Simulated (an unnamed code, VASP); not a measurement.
## One calculation of AlN, two programs

The input INCAR:

```
ALGO = Normal ; EDIFF = 1E-6
ENCUT = 520 ; GGA = PE
ISIF = 2 ; ISMEAR = 0
LASPH = True ; LCHARG = False
LREAL = False ; LWAVE = False
NBANDS = 26 ; NELM = 80
PREC = Accurate ; SIGMA = 0.1
```

File KPOINTS:

```
k-points
0
Gamma
  4 6 6
```

File POSCAR:

```
AlN
1.0
    5.8741947700      0.0000000000      0.0000000000
    0.0000000000      3.3446897500      0.0000000000
    0.0000000000      0.0000000000      3.1669678000
Al N
4 4
Direct
    0.7500000000      0.0000000000      0.3554073800
    0.0000000000      0.5000000000      0.0000000000
    0.2500000000      0.0000000000      0.6445926200
    0.5000000000      0.5000000000      0.0000000000
    0.7500000000      0.5000000000      0.6445926200
    0.0000000000      0.0000000000      0.0000000000
    0.2500000000      0.5000000000      0.3554073800
    0.5000000000      0.0000000000      0.0000000000
```

Input for the unnamed code:

```yaml
crystal:
  lattice:
    - [5.87419477, 0.0, 0.0]
    - [0.0, 3.34468975, 0.0]
    - [0.0, 0.0, 3.1669678]
  atoms:
    - { symbol: Al, position: [0.75, 0.0, 0.35540738] }
    - { symbol: Al, position: [0.0, 0.5, 0.0] }
    - { symbol: Al, position: [0.25, 0.0, 0.64459262] }
    - { symbol: Al, position: [0.5, 0.5, 0.0] }
    - { symbol: "N", position: [0.75, 0.5, 0.64459262] }
    - { symbol: "N", position: [0.0, 0.0, 0.0] }
    - { symbol: "N", position: [0.25, 0.5, 0.35540738] }
    - { symbol: "N", position: [0.5, 0.0, 0.0] }
basis:
  ecutwfc: 420
kpoints:
  mp_grid: { grid: [4, 6, 6] }
hamiltonian:
  xc: pbe
scf:
  occupations: { method: gaussian, width: 0.1 }
  lower_state_search: "off"
output:
  forces: true
  stress: true
  eigenvalues: true
```

Alike in both runs: task single point; functional PBE; k mesh 4 × 6 × 6; occupations gaussian, width 0.1 eV; no spin polarisation.

|  | VASP | unnamed code |
| --- | --- | --- |
| version | VASP 6.6.1 | unnamed code |
| potentials or method | VASP PAW PBE potentials, release 64 (Al, N) | scalar-relativistic, plane waves, PAW |
| plane-wave cutoff (eV) | 520 | 420 |
| valence electrons in the cell | 32 | 32 |

```tsv
	VASP	unnamed code	unnamed code less VASP
gap on the k mesh at the Fermi level (eV)	0.61	0.62	+0.013
least direct gap on the mesh (eV)	1.33	1.35	+0.012
rms of the force components (eV/Å)	1.933	1.928	-0.0047
```

Atom by atom the forces differ by 0.006 eV/Å (rms over components).

Time and hardware:

|  | unnamed code | VASP |
| --- | --- | --- |
| wall time | 7.1 s | not given |
| run on | 1 thread | 1 core |
| processor | AMD EPYC 7R43 (Zen 3) | Intel Xeon Platinum 8488C (Sapphire Rapids) |
| launch command | `dft run input.yaml --threads 1 --pin off --max-ram 2560MiB --backend cpu --events-out ev --progress --plain --runs-dir out` | `mpirun -np 1 vasp_std > vasp.out` |

Each run was timed once on a host shared with other jobs, which can slow it. A time includes anything else that the run computed. The unnamed code was a development build. These times show the scale of the cost.
